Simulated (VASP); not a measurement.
## CuO: single point with PBE+D3(BJ)

The system is CuO.

```
Cu O
1.0
     2.05292   -2.05698    0.16395
     2.05292    2.05698    0.16395
    -0.40957    0.00000    5.12760
Cu O
2 2
Direct
  0.99425 0.49425 0.00185
  0.49425 0.99425 0.50185
  0.49425 0.49425 0.25185
  0.49425 0.49425 0.75185
```

```json
{"Program": "VASP 6.6.1", "Task": "single point", "Functional": "PBE", "Dispersion": "D3(BJ)", "Potentials or basis": "VASP PAW PBE potentials, release 64 (Cu_sv_GW, O)", "Cutoff": "820 eV", "k mesh": "14 × 14 × 8", "Occupations": "gaussian, width 0.1 eV", "Spin": "no spin polarisation", "Dipole correction": "no", "Further INCAR settings": "ALGO = Normal; EDIFF = 1e-06; NBANDS = 33"}
```

```yaml
Pressure: -0.7 GPa
Band_gap_on_the_k_mesh: zero (bands 25 and 26 overlap by 1.16 eV)
Dispersion_energy_per_atom: -0.263 eV
```

Levels at points of the mesh, in eV from the Fermi level:
| k point | band 21 | band 22 | band 23 | band 24 | band 25 | band 26 | band 27 | band 28 | band 29 | band 30 |
| --- | --- | --- | --- | --- | --- | --- | --- | --- | --- | --- |
| (0.00, 0.00, 0.00) | -2.46 | -2.43 | -2.34 | -1.99 | 0.66 | 0.66 | 1.40 | 6.06 | 7.28 | 13.33 |
| (0.50, 0.00, 0.00) | -2.32 | -1.96 | -1.61 | -1.55 | 0.20 | 0.45 | 3.55 | 5.88 | 6.48 | 10.96 |
| (0.00, 0.50, 0.00) | -2.32 | -1.96 | -1.61 | -1.55 | 0.20 | 0.45 | 3.55 | 5.88 | 6.48 | 10.96 |
| (0.50, 0.50, 0.00) | -2.39 | -2.39 | -1.61 | -1.23 | -1.23 | 1.13 | 2.03 | 7.09 | 9.85 | 9.87 |
| (0.00, 0.00, 0.50) | -2.36 | -2.36 | -1.60 | -1.60 | 0.09 | 0.09 | 3.47 | 3.47 | 11.58 | 11.58 |
| (0.50, 0.00, 0.50) | -2.44 | -2.41 | -2.08 | -1.86 | -0.16 | 0.67 | 4.21 | 5.87 | 8.27 | 8.81 |
| (0.00, 0.50, 0.50) | -2.44 | -2.41 | -2.08 | -1.86 | -0.16 | 0.67 | 4.21 | 5.87 | 8.27 | 8.81 |
| (0.50, 0.50, 0.50) | -1.99 | -1.99 | -1.45 | -1.45 | -0.50 | -0.50 | 3.91 | 3.91 | 10.56 | 10.56 |

Run time: 14 min on 1 thread of Intel(R) Xeon(R) 6975P-C (Granite Rapids), with other jobs on the host, peak memory 1.3 GiB.

Caveat: semilocal functionals often make such compounds metallic where correlation or magnetic order opens a gap, which also shifts bond lengths. With open d or f shells a metallic result of PBE can be an artefact of self-interaction; +U or a hybrid may open a gap.
